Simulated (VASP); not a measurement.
# GaN (P6_3mc) in VASP: single point with LDA

Aim: the single point of GaN with LDA.

Everything below comes from runs of VASP 6.6.1. Logs are shortened: lines on timing, memory, paths and dates and some standing lists are left out, and cuts for length are marked.

## (1) The cell of the first run

The structure is hexagonal, space group P6_3mc (No. 186). Conventional cell: a = 3.152 Å, b = 3.152 Å, c = 5.138 Å, α = 90.00°, β = 90.00°, γ = 120.00°. Ga (site symmetry 3m) has 4 N at 1.93 Å within 2.6 Å. N (site symmetry 3m) has 4 Ga at 1.93 Å within 2.6 Å.

## (2) Single point, LDA

Contents of INCAR:

```
SYSTEM = GaN
ALGO = Normal ; EDIFF = 1E-6
ENCUT = 600 ; GGA = CA
GGA_COMPAT = .FALSE. ; ISIF = 2
ISMEAR = 0 ; LASPH = .TRUE.
LCHARG = .FALSE. ; LREAL = .FALSE.
LWAVE = .FALSE. ; NBANDS = 26
NELM = 120 ; PREC = Accurate
SIGMA = 0.02
```

Contents of KPOINTS:

```
k-points
0
G
  12 12 6
  0 0 0
```

Contents of POSCAR:

```
GaN
1.0
    3.1517879601      0.0000000000      0.0000000000
   -1.5758939801      2.7295284408      0.0000000000
    0.0000000000      0.0000000000      5.1384593868
Ga N
2 2
Direct
    0.3333333333      0.6666666667      0.0007977013
    0.6666666667      0.3333333333      0.5007977013
    0.3333333333      0.6666666667      0.3772022987
    0.6666666667      0.3333333333      0.8772022987
```

Potentials or basis: VASP PAW LDA potentials, release 64 (Ga_d, N).

Launch:

```
> cat potpaw_LDA.64/Ga_d/POTCAR potpaw_LDA.64/N/POTCAR > POTCAR
> mpirun -np 1 vasp_std > vasp.out
```

OUTCAR:

```text
SYSTEM = GaN
   EDIFF = 1E-6
   ENCUT = 600
   GGA = CA
   ISIF = 2
   ISMEAR = 0
   LASPH = .TRUE.
   LREAL = .FALSE.
   NELM = 120
   PREC = Accurate

 ion  position               nearest neighbor table
   1  0.333  0.667  0.001-   4 1.93   4 1.93   4 1.93   3 1.93
   2  0.667  0.333  0.501-   3 1.93   3 1.93   3 1.93   4 1.93
   3  0.333  0.667  0.377-   2 1.93   2 1.93   2 1.93   1 1.93
   4  0.667  0.333  0.877-   1 1.93   1 1.93   1 1.93   2 1.93

  LATTYP: Found a hexagonal cell.
 ALAT       =     3.1517879601
 C/A-ratio  =     1.6303315616

  Lattice vectors:

 A1 = (   3.1517879601,   0.0000000000,   0.0000000000)
 A2 = (  -1.5758939801,   2.7295284408,   0.0000000000)
 A3 = (   0.0000000000,   0.0000000000,   5.1384593868)

Analysis of symmetry for initial positions (statically):
=====================================================================
 Subroutine PRICEL returns:
 Original cell was already a primitive cell.

 Routine SETGRP: Setting up the symmetry group for a
 hexagonal supercell.

 Subroutine GETGRP returns: Found 12 space group operations
 (whereof  6 operations were pure point group operations)
 out of a pool of 24 trial point group operations.

The static configuration has the point symmetry C_3v.
 The point group associated with its full space group is C_6v.

Analysis of symmetry for dynamics (positions and initial velocities):
=====================================================================
 Subroutine PRICEL returns:
 Original cell was already a primitive cell.

 Routine SETGRP: Setting up the symmetry group for a
 hexagonal supercell.

 Subroutine GETGRP returns: Found 12 space group operations
 (whereof  6 operations were pure point group operations)
 out of a pool of 24 trial point group operations.

The dynamic configuration has the point symmetry C_3v.
 The point group associated with its full space group is C_6v.

 Subroutine INISYM returns: Found 12 space group operations
 (whereof  6 operations are pure point group operations),
 and found     1 'primitive' translations

----------------------------------------------------------------------------------------

                                     Primitive cell

  volume of cell :      44.2056

  direct lattice vectors                    reciprocal lattice vectors
     3.151787960  0.000000000  0.000000000     0.317280227  0.183181825  0.000000000
    -1.575893980  2.729528441  0.000000000     0.000000000  0.366363649  0.000000000
     0.000000000  0.000000000  5.138459387     0.000000000  0.000000000  0.194610860

  length of vectors
     3.151787960  3.151787960  5.138459387     0.366363649  0.366363649  0.194610860

  position of ions in fractional coordinates (direct lattice)
     0.333333333  0.666666667  0.000797701
     0.666666667  0.333333333  0.500797701
     0.333333333  0.666666667  0.377202299
     0.666666667  0.333333333  0.877202299

  ion indices of the primitive-cell ions
   primitive index   ion index
                 1           1
                 2           2
                 3           3
                 4           4

----------------------------------------------------------------------------------------

 KPOINTS: k-points

Automatic generation of k-mesh.
 Grid dimensions read from file:
 generate k-points for:   12   12    6

 Generating k-lattice:

  Cartesian coordinates                     Fractional coordinates (reciprocal lattice)
     0.026440019  0.015265152  0.000000000     0.083333333  0.000000000  0.000000000
     0.000000000  0.030530304  0.000000000     0.000000000  0.083333333  0.000000000
     0.000000000  0.000000000  0.032435143     0.000000000  0.000000000  0.166666667

  Length of vectors
     0.030530304  0.030530304  0.032435143

  Shift w.r.t. Gamma in fractional coordinates (k-lattice)
     0.000000000  0.000000000  0.000000000

 Subroutine IBZKPT returns following result:
 ===========================================

 Found     76 irreducible k-points:

 Following reciprocal coordinates:
            Coordinates               Weight
  0.000000  0.000000  0.000000      1.000000
  0.083333 -0.000000  0.000000      6.000000
  0.166667  0.000000  0.000000      6.000000
  0.250000  0.000000  0.000000      6.000000
  0.333333  0.000000  0.000000      6.000000
  0.416667 -0.000000  0.000000      6.000000
[... 16 lines left out ...]
  0.250000  0.000000  0.166667     12.000000
  0.333333  0.000000  0.166667     12.000000
 [... further k-points ...]
   k-points           NKPTS =     76   k-points in BZ     NKDIM =     76   number of bands    NBANDS=     26
   number of dos      NEDOS =    301   number of ions     NIONS =      4
   total plane-waves  NPLWV =  32928
   dimension x,y,z NGX =    28 NGY =   28 NGZ =   42
   dimension x,y,z NGXF=    56 NGYF=   56 NGZF=   84
   ions per type =               2   2
   NGX,Y,Z   is equivalent  to a cutoff of  14.77, 14.77, 13.59 a.u.
   NGXF,Y,Z  is equivalent  to a cutoff of  29.54, 29.54, 27.18 a.u.
 SYSTEM =  GaN
   PREC   = accura    normal or accurate (medium, high low for compatibility)
   ISTART =      0    job   : 0-new  1-cont  2-samecut
   ICHARG =      2    charge: 1-file 2-atom 10-const
   ISPIN  =      1    spin polarized calculation?
   LNONCOLLINEAR =      F non collinear calculations
   LSORBIT =      F    spin-orbit coupling
   LASPH  =      T    aspherical Exc in radial PAW
   ENCUT  =  600.0 eV  44.10 Ry    6.64 a.u.   6.29  6.29 10.26*2*pi/ulx,y,z
   NELM   =    120;   NELMIN=  2; NELMDL= -5     # of ELM steps
   EDIFF  = 0.1E-05   stopping-criterion for ELM
   LREAL  =      F    real-space projection
   EDIFFG = 0.1E-04   stopping-criterion for IOM
   NSW    =      0    number of steps for IOM
   IBRION =     -1    ionic relax: 0-MD 1-quasi-New 2-CG
   NFREE  =      0    steps in history (QN), initial steepest desc. (CG)
   ISIF   =      2    stress and relaxation
   ISYM   =      2    0-nonsym 1-usesym 2-fastsym
   POTIM  = 0.5000    time-step for ionic-motion
   TEBEG  =    0.0;   TEEND  =   0.0 temperature during run
   PSTRESS=    0.0 pullay stress
   NELECT =      36.0000    total number of electrons
   NUPDOWN=      -1.0000    fix difference up-down
   EMIN   =  10.00;   EMAX   =-10.00  energy-range for DOS
   EFERMI =   0.00;   METHOD = LEGACY
   ISMEAR =     0;   SIGMA  =   0.02  broadening in eV -4-tet -1-fermi 0-gaus
   EFERMI_NEDOS =   21; number of points for ismear=-14 and -15
   IALGO  =     38    algorithm
   IMIX   =      4    mixing-type and parameters
     AMIX     =   0.40;   BMIX     =  1.00
     AMIX_MAG =   1.60;   BMIX_MAG =  1.00
  volume/ion in A,a.u.               =      11.05        74.58
  Fermi-wavevector in a.u.,A,eV,Ry     =   1.528797  2.889007 31.799811  2.337220
  Thomas-Fermi vector in A             =   2.636506
   LORBIT       =      0    0 simple, 1 ext, 2 COOP (PROOUT), +10 PAW based schemes
   GGA     = CA    functional components
   LHFCALC =     F    Hartree Fock is set to
   AEXX    =    0.0000 exact exchange contribution
   IVDW    =     0    specifies the selected vdW correction
   LEPSILON=     F    determine dielectric tensor
   LRPA    =     F    only Hartree local field effects (RPA)
 non-spin polarized calculation
 Gauss-broadening in eV      SIGMA  =   0.02
  energy-cutoff  :      600.00
  volume of cell :       44.21
 maximum number of plane-waves:      1496
 NGX is ok and might be reduce to    28

 number of electron      35.9999988 magnetization

 Free energy of the ion-electron system (eV)
  ---------------------------------------------------
  ext. energy  EPLUGINS =         0.00000000
  ---------------------------------------------------
  free energy    TOTEN  =       -27.91050475 eV

  energy without entropy =      -27.91050475  energy(sigma->0) =      -27.91050475

 E-fermi :   5.5205     XC(G=0): -12.2986

 val. band max:        5.4406538710   @ k =   0.0000   0.0000   0.0000
 cond. band min:       7.5857937748   @ k =   0.0000   0.0000   0.0000
 fundamental gap:      2.1451399038
 Fermi energy:         5.5205223175

 k-point     1 :       0.0000    0.0000    0.0000
  band No.  band energies     occupation
      1     -10.7024      2.00000
      2      -9.7213      2.00000
      3      -8.1472      2.00000
      4      -8.1299      2.00000
      5      -8.1299      2.00000
      6      -8.0628      2.00000
[... 18 lines left out ...]
     25      17.2192      0.00000
     26      17.2192      0.00000

 k-point     2 :       0.0833   -0.0000    0.0000
  band No.  band energies     occupation
      1     -10.6282      2.00000
      2      -9.7023      2.00000
      3      -8.1405      2.00000
      4      -8.1187      2.00000
      5      -8.1078      2.00000
      6      -8.0547      2.00000
[... 18 lines left out ...]
     25      16.8615      0.00000
     26      17.3795      0.00000

 k-point     3 :       0.1667    0.0000    0.0000
  band No.  band energies     occupation
      1     -10.4258      2.00000
      2      -9.6563      2.00000
      3      -8.1141      2.00000
      4      -8.0916      2.00000
      5      -8.0493      2.00000
      6      -8.0148      2.00000
[... 18 lines left out ...]
     25      16.8672      0.00000
     26      17.7489      0.00000

 k-point     4 :       0.2500    0.0000    0.0000
  band No.  band energies     occupation
      1     -10.1586      2.00000
      2      -9.6065      2.00000
      3      -8.0868      2.00000
      4      -8.0648      2.00000
      5      -7.9983      2.00000
      6      -7.9500      2.00000
[... 18 lines left out ...]
     25      16.8980      0.00000
     26      18.2368      0.00000
[... 496 lines left out ...]
      1     -10.3500      2.00000
      2      -9.6769      2.00000
      3      -8.1103      2.00000
      4      -8.0880      2.00000
      5      -8.0503      2.00000
      6      -8.0140      2.00000
[... 18 lines left out ...]
     25      16.4707      0.00000
     26      17.5316      0.00000

 k-point    23 :       0.2500    0.0000    0.1667
  band No.  band energies     occupation
      1     -10.0978      2.00000
      2      -9.6179      2.00000
      3      -8.0877      2.00000
      4      -8.0579      2.00000
      5      -8.0130      2.00000
      6      -7.9583      2.00000
[... 18 lines left out ...]
     25      16.5805      0.00000
     26      18.0675      0.00000

 k-point    24 :       0.3333    0.0000    0.1667
  band No.  band energies     occupation
      1      -9.8770      2.00000
      2      -9.5750      2.00000
      3      -8.0797      2.00000
      4      -8.0405      2.00000
      5      -7.9832      2.00000
      6      -7.9046      2.00000
[... 18 lines left out ...]
     25      16.8043      0.00000
     26      18.6555      0.00000

 [... further k-points ...]

------------------------ aborting loop because EDIFF is reached ----------------------------------------

  FORCE on cell =-STRESS in cart. coord.  units (eV):
  Direction    XX          YY          ZZ          XY          YZ          ZX
  --------------------------------------------------------------------------------------
  -------------------------------------------------------------------------------------
  Total        0.2727977      0.2727977      0.2680783     -0.0000000      0.0000000      0.0000000
  in kB        9.8872087      9.8872087      9.7161596     -0.0000000      0.0000000      0.0000000
  external PRESSURE =       9.8301923 kB  Pullay stress =       0.0000000 kB

 VOLUME and BASIS-vectors are now :
 -----------------------------------------------------------------------------
  energy-cutoff  :      600.00
  volume of cell :       44.21
      direct lattice vectors                 reciprocal lattice vectors
     3.151787960  0.000000000  0.000000000     0.317280227  0.183181825  0.000000000
    -1.575893980  2.729528441  0.000000000     0.000000000  0.366363649  0.000000000
     0.000000000  0.000000000  5.138459387     0.000000000  0.000000000  0.194610860

 POSITION                                       TOTAL-FORCE (eV/Angst)
 -----------------------------------------------------------------------------------
     -0.00000      1.81969      0.00410         0.000000      0.000000      0.001554
      1.57589      0.90984      2.57333        -0.000000     -0.000000      0.001554
     -0.00000      1.81969      1.93824         0.000000      0.000000     -0.001554
      1.57589      0.90984      4.50747         0.000000      0.000000     -0.001554
 -----------------------------------------------------------------------------------
    total drift:                               -0.000000     -0.000000      0.000972

  FREE ENERGIE OF THE ION-ELECTRON SYSTEM (eV)
  ---------------------------------------------------
  free  energy   TOTEN  =       -27.9105047523 eV

  energy  without entropy=      -27.9105047523  energy(sigma->0) =      -27.91050475
```

Wall time 2.6 min (1 thread of Intel Xeon 8481C, shared host); peak memory 0.21 GiB.

What came out:

```
Free energy            : -27.9105 eV
Pressure               : 1.0 GPa
Band gap on the k mesh : 2.15 eV
```
